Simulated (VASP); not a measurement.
Here is a VASP 6.6.1 calculation.

Contents of INCAR:

```
PREC     = Accurate       # precision mode
ENCUT    = 500            # plane-wave cutoff, eV
EDIFF    = 1E-6           # SCF threshold, eV
ISMEAR   = 0              # smearing method
SIGMA    = 0.02           # smearing width, eV
LREAL    = False          # projectors in reciprocal space
LASPH    = True           # aspherical terms in the spheres
NELM     = 120            # most SCF steps
ALGO     = Normal         # electronic algorithm
ISIF     = 2              # what is computed and relaxed
LWAVE    = False          # write WAVECAR
LCHARG   = False          # write CHGCAR
NBANDS   = 11             # bands
GGA_COMPAT= False
```

The input KPOINTS:

```
Automatic mesh
0
Gamma
  12 12 12
```

POSCAR

```
Si
1.0
    0.0000000000      2.7009713491      2.7009713491
    2.7009713491      0.0000000000      2.7009713491
    2.7009713491      2.7009713491      0.0000000000
Si
2
Direct
    0.0000000000      0.0000000000      0.0000000000
    0.2500000000      0.2500000000      0.2500000000
```

Potentials or basis: VASP PAW LDA potentials, release 64 (Si).

Run with:

```console
$ cat potpaw_LDA.64/Si/POTCAR > POTCAR
$ mpirun -np 1 vasp_std > vasp.out
```

Question: What does it give for the band gap on the k mesh?

Answer: 0.44 eV (least direct gap 2.53 eV).

Question: Predict the pressure.

Answer: 0.0 GPa.

A k mesh can miss the band edges.

The LDA single point behind this (2 atoms in its input) took 28 s on one MPI rank of Intel Xeon 8259CL. The host was shared, so the time is rough.
